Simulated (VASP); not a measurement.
Input of a VASP 6.6.1 run:

The input INCAR:

```
PREC     = Accurate       # precision mode
ENCUT    = 500            # plane-wave cutoff, eV
EDIFF    = 1E-6           # SCF threshold, eV
ISMEAR   = -1             # smearing method
SIGMA    = 0.06122561905347299 # smearing width, eV
LREAL    = False          # projectors in reciprocal space
LASPH    = True           # aspherical terms in the spheres
NELM     = 120            # most SCF steps
ALGO     = Normal         # electronic algorithm
ISIF     = 2              # what is computed and relaxed
LWAVE    = False          # write WAVECAR
LCHARG   = True           # write CHGCAR
GGA      = PE             # functional
LELF     = True           # ELF
LVHAR    = True         
NBANDS   = 12             # bands
GGA_COMPAT= False
```

KPOINTS

```
Automatic mesh
0
Gamma
  52 52 52
```

File POSCAR:

```
Cr
1.0
    0.0000000000      1.8237392731      1.8237392731
    1.8237392731      0.0000000000      1.8237392731
    1.8237392731      1.8237392731      0.0000000000
Cr
1
Direct
    0.0000000000      0.0000000000      0.0000000000
```

Potentials or basis: VASP PAW PBE potentials, release 64 (Cr_pv).

Launch:

```bash
$ cat potpaw_PBE.64/Cr_pv/POTCAR > POTCAR
$ mpirun -np 1 vasp_std > vasp.out
```

Q: What does it give for the pressure?

A: -5.2 GPa.

Q: Estimate the band gap on the k mesh.

A: Zero (bands 6 and 7 overlap by 2.84 eV).

Caveat: the cell stands under tension; the run has no spin polarisation. Spin polarisation is off, so any magnetic state and its effect on volume and gap are missing.

Timing: the PBE single point behind this took 6.4 min on one MPI rank of virtual AMD Turin. The host was shared with other jobs.
